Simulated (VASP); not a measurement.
# H3Pt (Fm-3m) in VASP: notebook, part 2 of 2

VASP 6.6.1. The steps go on from the part before.

### 5 Single point, PBE

This run uses another cell than the first one, of 6.66 Å³/atom.

File INCAR:

```
PREC = Accurate ; ENCUT = 500
EDIFF = 1E-6 ; ISMEAR = 0
SIGMA = 0.1 ; LREAL = False
LASPH = True ; NELM = 120
ALGO = Normal ; ISIF = 2
LWAVE = False ; LCHARG = False
GGA = PE ; NBANDS = 14
GGA_COMPAT = False
```

File KPOINTS:

```
regular mesh
0
Gamma
  16 16 16
```

File POSCAR:

```
H3Pt
1.0
    0.0000000000      2.3698970580      2.3698970580
    2.3698970580      0.0000000000      2.3698970580
    2.3698970580      2.3698970580      0.0000000000
H Pt
3 1
Direct
    0.5000000000      0.5000000000      0.5000000000
    0.2500000000      0.2500000000      0.2500000000
    0.7500000000      0.7500000000      0.7500000000
    0.0000000000      0.0000000000      0.0000000000
```

Potentials or basis: VASP PAW PBE potentials, release 64 (H, Pt).

Command:

```sh
$ cat potpaw_PBE.64/H/POTCAR potpaw_PBE.64/Pt/POTCAR > POTCAR
$ mpirun -np 1 vasp_std > vasp.out
```

OUTCAR:

```text
PREC = Accurate
   ENCUT = 500
   EDIFF = 1E-6
   ISMEAR = 0
   LREAL = False
   LASPH = True
   NELM = 120
   ISIF = 2
   GGA = PE

 ion  position               nearest neighbor table
   1  0.500  0.500  0.500-
   2  0.250  0.250  0.250-   4 2.05   4 2.05   4 2.05   4 2.05
   3  0.750  0.750  0.750-   4 2.05   4 2.05   4 2.05   4 2.05
   4  0.000  0.000  0.000-   3 2.05   3 2.05   3 2.05   2 2.05   3 2.05   2 2.05   2 2.05   2 2.05

  LATTYP: Found a face centered cubic cell.
 ALAT       =     4.7397941160

  Lattice vectors:

 A1 = (   0.0000000000,   2.3698970580,   2.3698970580)
 A2 = (   2.3698970580,   0.0000000000,   2.3698970580)
 A3 = (   2.3698970580,   2.3698970580,   0.0000000000)

Analysis of symmetry for initial positions (statically):
=====================================================================
 Subroutine PRICEL returns:
 Original cell was already a primitive cell.

 Routine SETGRP: Setting up the symmetry group for a
 face centered cubic supercell.

 Subroutine GETGRP returns: Found 48 space group operations
 (whereof 48 operations were pure point group operations)
 out of a pool of 48 trial point group operations.

The static configuration has the point symmetry O_h .

[... 176 lines left out ...]
      4       3.3778      2.00000
      5       4.5977      2.00000
      6       4.5977      2.00000
      7       6.9383      2.00000
      8       9.9864      0.00000
      9      18.7233      0.00000
     10      18.7233      0.00000
     11      18.7233      0.00000
     12      23.5410      0.00000
     13      24.7454      0.00000
     14      24.7454      0.00000
[... 377 lines left out ...]
      1      -5.0554      2.00000
      2       2.8445      2.00000
      3       3.4553      2.00000
      4       3.4613      2.00000
      5       4.4999      2.00000
      6       4.6020      2.00000
      7       7.6319      1.99999
      8       9.5650      0.00000
      9      18.3040      0.00000
     10      18.3874      0.00000
     11      19.2245      0.00000
     12      21.8993      0.00000
     13      23.5613      0.00000
     14      24.3252      0.00000

 [... further k-points ...]
[... 5 lines left out ...]
  --------------------------------------------------------------------------------------
  -------------------------------------------------------------------------------------
  Total       -0.0702063     -0.0702063     -0.0702063     -0.0000000      0.0000000      0.0000000
  in kB       -4.2254053     -4.2254053     -4.2254053     -0.0000000      0.0000000      0.0000000
  external PRESSURE =      -4.2254053 kB  Pullay stress =       0.0000000 kB

 VOLUME and BASIS-vectors are now :
 -----------------------------------------------------------------------------
  energy-cutoff  :      500.00
  volume of cell :       26.62
      direct lattice vectors                 reciprocal lattice vectors
     0.000000000  2.369897058  2.369897058    -0.210979628  0.210979628  0.210979628
     2.369897058  0.000000000  2.369897058     0.210979628 -0.210979628  0.210979628
     2.369897058  2.369897058  0.000000000     0.210979628  0.210979628 -0.210979628

 POSITION                                       TOTAL-FORCE (eV/Angst)
 -----------------------------------------------------------------------------------
      2.36990      2.36990      2.36990         0.000000      0.000000      0.000000
      1.18495      1.18495      1.18495         0.000000      0.000000      0.000000
      3.55485      3.55485      3.55485        -0.000000     -0.000000     -0.000000
      0.00000      0.00000      0.00000         0.000000      0.000000      0.000000
 -----------------------------------------------------------------------------------
    total drift:                               -0.000000     -0.000000     -0.000000

  FREE ENERGIE OF THE ION-ELECTRON SYSTEM (eV)
  ---------------------------------------------------
  free  energy   TOTEN  =       -12.6986089486 eV

  energy  without entropy=      -12.6926547109  energy(sigma->0) =      -12.69563183
```

OSZICAR:

```text
N       E                     dE             d eps       ncg     rms          rms(c)
DAV:   1     0.398375644020E+02    0.39838E+02   -0.58031E+03  4172   0.775E+02
DAV:   2    -0.122401575100E+02   -0.52078E+02   -0.47648E+02  4938   0.165E+02
DAV:   3    -0.132258736157E+02   -0.98572E+00   -0.97962E+00  5050   0.215E+01
DAV:   4    -0.132297412227E+02   -0.38676E-02   -0.38674E-02  4840   0.156E+00
DAV:   5    -0.132297764697E+02   -0.35247E-04   -0.35247E-04  5116   0.153E-01    0.123E+01
DAV:   6    -0.127501993642E+02    0.47958E+00   -0.30190E+00  4234   0.106E+01    0.740E+00
DAV:   7    -0.127059599411E+02    0.44239E-01   -0.21186E-01  4366   0.276E+00    0.425E+00
DAV:   8    -0.126990610613E+02    0.68989E-02   -0.10253E-02  5002   0.605E-01    0.516E-01
DAV:   9    -0.126986456842E+02    0.41538E-03   -0.25439E-03  4624   0.236E-01    0.102E-01
DAV:  10    -0.126986086993E+02    0.36985E-04   -0.14745E-04  4954   0.798E-02    0.282E-02
DAV:  11    -0.126986089486E+02   -0.24932E-06   -0.93213E-06  4786   0.169E-02
   1 F= -.12698609E+02 E0= -.12695632E+02  d E =-.595424E-02
```

It took 22 s on 1 thread of Intel Xeon (Emerald Rapids), shared host; peak memory 0.18 GiB.

Results:

- Free energy: -12.6986 eV
- Pressure: -0.4 GPa
- Band gap on the k mesh: zero (an odd number of electrons rules out a gap without spin polarisation)

Levels at points of the mesh, in eV from the Fermi level:
| k point | band 2 | band 3 | band 4 | band 5 | band 6 | band 7 | band 8 | band 9 | band 10 | band 11 |
| --- | --- | --- | --- | --- | --- | --- | --- | --- | --- | --- |
| (0.00, 0.00, 0.00) | -4.58 | -4.58 | -4.58 | -3.36 | -3.36 | -1.02 | 2.03 | 10.77 | 10.77 | 10.77 |
| (0.50, 0.00, 0.00) | -8.19 | -4.56 | -4.56 | -2.70 | -2.70 | -0.82 | -0.61 | 7.56 | 9.45 | 9.45 |
| (0.50, 0.50, 0.00) | -8.16 | -6.84 | -2.64 | -2.55 | -2.55 | 0.27 | 3.02 | 3.90 | 3.90 | 4.49 |

Caveat: spin-orbit coupling is left out, which moves the levels of the heavy elements; an odd number of electrons without spin polarisation forces a metal; a magnetic or distorted state may lie lower.

### 6 Overview

```csv
task,cell,k mesh,gap on the mesh (eV),pressure (GPa)
relaxation of cell and atoms,"relaxed from a = 3.356 Å, angles 60.0°, 4 atoms",16 × 16 × 16,none,-0.1
single point,"a = 3.780 Å, angles 60.0°, 4 atoms",6 × 6 × 6,none,-25.1
single point,"a = 3.356 Å, angles 60.0°, 4 atoms",6 × 6 × 6,none,-0.5
single point,"a = 3.352 Å, angles 60.0°, 4 atoms",16 × 16 × 16,none,-0.4
```

Alike in all rows: level PBE; potentials or basis VASP PAW PBE potentials, release 64 (H, Pt); no spin polarisation; cutoff (eV) 500; smearing gaussian 0.1 eV.

Caveats: some runs use coarse meshes; spin-orbit coupling is left out, which moves the levels of the heavy elements; an odd number of electrons without spin polarisation forces a metal; a magnetic or distorted state may lie lower; the cell stands under tension (at least some runs).

Total energies depend on the potentials used, so only differences within one code and one set of settings carry meaning.
